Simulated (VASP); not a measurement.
WS2 (m.a), 3 atoms in the cell. The cell holds a slab with vacuum, 3 atoms: a = 3.160 Å, b = 3.160 Å, c = 24.540 Å, α = 90.00°, β = 90.00°, γ = 120.00°. 

| Item | Value |
| --- | --- |
| Program | VASP 6.6.1 |
| Task | single point |
| Functional | PBEsol |
| Dispersion | D4 |
| Potentials or basis | VASP PAW PBE potentials, release 64 (S, W_sv) |
| Cutoff | 400 eV |
| k mesh | 12 × 12 × 1 |
| Occupations | gaussian, width 0.04 eV |
| Spin | no spin polarisation |
| Dipole correction | yes |
| Further INCAR settings | ALGO = Normal; EDIFF = 1e-06; NBANDS = 20; NELMDL = -8 |

Potentials or basis: VASP PAW PBE potentials, release 64 (S, W_sv).

Run with:

```console
$ cat potpaw_PBE.64/S/POTCAR potpaw_PBE.64/W_sv/POTCAR > POTCAR
$ mpirun -np 1 vasp_std > vasp.out
```

Hardware: 1 thread of AMD EPYC 7R43 64-Core Processor (Zen 3), on a shared host.

How long does it take, and how much memory?

Run time: 2.6 min on 1 thread of AMD EPYC 7R43 64-Core Processor (Zen 3), with other jobs on the host, peak memory 0.25 GiB. Counts: scf iterations 25, k points 19.
